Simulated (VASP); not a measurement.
Set up this calculation in VASP 6.6.1, as the native input.

```
Task                   : single point
Functional             : PBEsol
Potentials or basis    : VASP PAW PBE potentials, release 64 (Sn_d, O)
Cutoff                 : 520 eV
k mesh                 : 10 × 10 × 10
Occupations            : gaussian, width 0.05 eV
Spin                   : no spin polarisation
Dipole correction      : no
Further INCAR settings : ALGO = Normal; EDIFF = 1e-06; NBANDS = 20
```

The structure of SnO2 lies in POSCAR:

```
SnO2
1.0
    0.0000000000      2.5760104125      2.5760104125
    2.5760104125      0.0000000000      2.5760104125
    2.5760104125      2.5760104125      0.0000000000
Sn O
1 2
Direct
    0.0000000000      0.0000000000      0.0000000000
    0.2500000000      0.2500000000      0.2500000000
    0.7500000000      0.7500000000      0.7500000000
```

These files were run (other wordings do the same):

INCAR

```
PREC = Accurate
ENCUT = 520
EDIFF = 1E-6
ISMEAR = 0
SIGMA = 0.05
LREAL = False
LASPH = True
NELM = 60
ALGO = Normal
ISIF = 2
LWAVE = False
LCHARG = False
GGA = PS
NBANDS = 20
```

KPOINTS

```
Automatic mesh
0
Gamma
  10 10 10
```

Potentials or basis: VASP PAW PBE potentials, release 64 (Sn_d, O).

Launch:

```bash
$ cat potpaw_PBE.64/Sn_d/POTCAR potpaw_PBE.64/O/POTCAR > POTCAR
$ mpirun -np 1 vasp_std > vasp.out
```

Results of the run:

```
Pressure               : -6.9 GPa
Band gap on the k mesh : zero (bands 13 and 14 overlap by 0.27 eV)
```

Caveat: the cell stands under tension; semilocal functionals underestimate gaps, and a narrow one can read as zero; the PAW data sets were made with another functional, which shifts forces and pressure a little; spin-orbit coupling is left out, which moves the levels of the heavy elements.

Wall time 25 s on 1 thread of Intel(R) Xeon(R) Platinum 8559C (Emerald Rapids), on a shared host, peak memory 0.17 GiB.
